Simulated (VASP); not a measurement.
Input of a VASP 6.6.1 run:

INCAR

```
PREC = Accurate
ENCUT = 520
EDIFF = 1E-6
ISMEAR = -1
SIGMA = 0.02
LREAL = F
LASPH = T
NELM = 100
ALGO = Normal
ISIF = 2
LWAVE = F
LCHARG = T
GGA = PE
LELF = T
LVHAR = T
NBANDS = 44
```

KPOINTS

```
Automatic mesh
0
Gamma
  5 5 4
```

File POSCAR:

```
SiO2
1.0
    4.9709000000      0.0000000000      0.0000000000
    0.0000000000      4.9709000000      0.0000000000
    0.0000000000      0.0000000000      6.9278000000
Si O
4 8
Direct
    0.3054739809      0.3054739809      0.0000000000
    0.1945260191      0.8054739809      0.2500000000
    0.6945260191      0.6945260191      0.5000000000
    0.8054739809      0.1945260191      0.7500000000
    0.2364627563      0.1167944302      0.1852238818
    0.3832055698      0.7364627563      0.4352238818
    0.7635372437      0.8832055698      0.6852238818
    0.6167944302      0.2635372437      0.9352238818
    0.7364627563      0.3832055698      0.5647761182
    0.8832055698      0.7635372437      0.3147761182
    0.2635372437      0.6167944302      0.0647761182
    0.1167944302      0.2364627563      0.8147761182
```

Potentials or basis: VASP PAW PBE potentials, release 64 (Si, O).

The run is started by

```bash
$ cat potpaw_PBE.64/Si/POTCAR potpaw_PBE.64/O/POTCAR > POTCAR
$ mpirun -np 1 vasp_std > vasp.out
```

Question: Predict the band gap on the k mesh.

Answer: 5.62 eV.

Question: Estimate the largest force.

Answer: 0.018 eV/Å.

Forces on the atoms (eV/Å):
```
Si   0.005  0.005  0.000
Si  -0.005  0.005  0.000
Si  -0.005 -0.005  0.000
Si   0.005 -0.005  0.000
O    0.011  0.012 -0.009
O   -0.012  0.011 -0.009
O   -0.011 -0.012 -0.009
O    0.012 -0.011 -0.009
O    0.011 -0.012  0.009
O   -0.012 -0.011  0.009
O   -0.011  0.012  0.009
O    0.012  0.011  0.009
```

A k mesh can miss the band edges.

Time and hardware: the PBE single point behind this (12 atoms in its input) took 2.1 min (wall time) on one MPI rank of Intel Xeon Platinum 8488C (Sapphire Rapids). The host was shared, so the time is rough.
